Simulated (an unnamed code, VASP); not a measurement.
## Sr3RuO in VASP and in the unnamed code

```
CELL_PARAMETERS angstrom
3.69494 -0.00127 -0.00393
-0.00126 3.69469 0.00014
-0.01677 0.00071 18.81813
ATOMIC_POSITIONS crystal
Sr 0.99796 0.50049 0.78113
Sr 0.49938 0.99971 0.93273
Sr 0.50244 0.99943 0.21877
Sr 0.00090 0.49945 0.06742
Sr 0.50156 0.00055 0.40012
Sr 0.99761 0.50091 0.59971
Ru 0.00241 0.49987 0.30448
Ru 0.49735 0.00075 0.69539
O 0.99939 0.49966 0.93410
O 0.50100 0.99920 0.06613
```

Change from the starting cell: cell x1, atoms moved at random (sigma 0.15 Å) and cell strained at random (1.5 %), then relaxed without symmetry.

Alike in both runs: functional PBE; k mesh 6 × 6 × 2; occupations gaussian, width 0.2 eV; no spin polarisation.

The unnamed code relaxed the structure, and its values are those at the end. VASP's run is a single point on that final structure, the one shown.

|  | VASP | unnamed code |
| --- | --- | --- |
| version | VASP 6.6.1 | unnamed code |
| potentials or method | VASP PAW PBE potentials, release 64 (Sr_sv, Ru_pv, O) | scalar-relativistic, plane waves, PAW |
| plane-wave cutoff (eV) | 520 | 420 |
| valence electrons in the cell | 100 | 104 |

The unnamed code gave:

```
gap on the k mesh at the Fermi level (eV) : none
pressure (GPa)                            : 0.0
rms of the force components (eV/Å)        : 0.002
```

Task: Estimate VASP's values.

Result: gap on the k mesh at the Fermi level (eV): none; pressure (GPa): 0.3; rms of the force components (eV/Å): 0.015.

A gap of «none» marks a metal or a gap that the smearing closes. The functional is the same, so the differences come from potentials, cutoffs and numerics. VASP's potentials hold 100 valence electrons a cell and the unnamed code's 104, so a difference there can come from the potentials and not from the codes.

How long it took:

|  | VASP | unnamed code |
| --- | --- | --- |
| wall time | not given | 10 min |
| run on | 1 core | 1 thread |
| processor | Intel Xeon 6975P-C (Granite Rapids) | AMD EPYC 7R43 (Zen 3) |
| launch command | `mpirun -np 1 vasp_std > vasp.out` | `dft run input.yaml --threads 1 --pin off --max-ram 2560MiB --backend cpu --events-out ev --progress --plain --runs-dir out` |

Each run was timed once on a shared host, so it is rough. The unnamed code's time covers its whole relaxation, of 8 steps. The unnamed code was a development build. These times show the scale of the cost.
